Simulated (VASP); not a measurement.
Ca2MgN2:

```
Ca Mg N
1.0
     3.10553   -1.79874    0.00000
     3.10553    1.79874    0.00000
    -0.01191    0.00000    8.23097
Ca Mg N
2 1 2
Direct
  0.66628 0.66628 0.27556
  0.33372 0.33372 0.72444
  0.00000 0.00000 0.00000
  0.66779 0.66779 0.84165
  0.33221 0.33221 0.15835
```

```yaml
Program: VASP 6.6.1
Task: relaxation of cell and atoms
Functional: BLYP
Potentials_or_basis: VASP PAW PBE potentials, release 64 (Ca_sv, Mg, N)
Cutoff: 600 eV
k_mesh: 2 × 2 × 1
Occupations: gaussian, width 0.1 eV
Spin: no spin polarisation
```

At the start: pressure 0.6 GPa; volume 18.39 Å³/atom.

Task: How do energy, volume and symmetry change on relaxing?

Result: Over 17 steps the energy falls by 24.5 meV/atom and the volume is 20.37 Å³/atom (+10.7 %); space group P-3m1 (No. 164, to 0.1 Å) before and after.

Step by step:
| step | energy change (eV) | largest force (eV/Å) | pressure (GPa) | volume (Å³) |
| --- | --- | --- | --- | --- |
| 1 | 0.0000 | 0.1989 | 0.59 | 91.96 |
| 2 | -0.0167 | 0.2103 | 0.02 | 92.86 |
| 3 | -0.0292 | 0.4613 | -0.97 | 94.54 |
| 4 | -0.0390 | 0.4147 | -0.67 | 94.49 |
| 5 | -0.0556 | 0.2740 | 0.27 | 94.33 |
| 6 | -0.0573 | 0.2091 | 0.71 | 94.25 |
| 7 | -0.0683 | 0.1828 | 0.60 | 94.92 |
| 8 | -0.0943 | 0.1553 | 0.32 | 96.96 |
| 9 | -0.1171 | 0.1658 | -0.04 | 101.09 |
| 10 | -0.1174 | 0.1700 | -0.07 | 101.53 |
| 11 | -0.1214 | 0.0642 | -0.24 | 102.22 |
| 12 | -0.1217 | 0.0233 | -0.21 | 102.08 |
| 13 | -0.1220 | 0.0375 | 0.25 | 101.48 |
| 14 | -0.1222 | 0.0274 | 0.07 | 101.71 |
| 15 | -0.1224 | 0.0203 | 0.00 | 101.80 |
| 16 | -0.1224 | 0.0110 | 0.02 | 101.78 |
| 17 | -0.1224 | 0.0094 | 0.01 | 101.84 |

Final structure:
```
Ca Mg N
1.0
     3.07433   -1.78438   -0.00834
     3.07433    1.78438   -0.00834
    -0.03366    0.00000    9.28202
Ca Mg N
2 1 2
Direct
  0.66576 0.66576 0.24617
  0.33424 0.33424 0.75383
  0.00000 0.00000 0.00000
  0.66874 0.66874 0.86219
  0.33126 0.33126 0.13781
```

Caveat: the k points lie up to 1.02 Å⁻¹ apart in the final cell, too coarse for converged energies, forces and pressures; the PAW data sets were made with another functional, which shifts forces and pressure a little.

Run time: the BLYP cell relaxation behind this (5 atoms in its input) took 9.9 min on one MPI rank of Intel Xeon Platinum 8259CL (Skylake/Cascade Lake). The command was `mpirun -np 1 vasp_std > vasp.out`. The host was shared with other jobs.
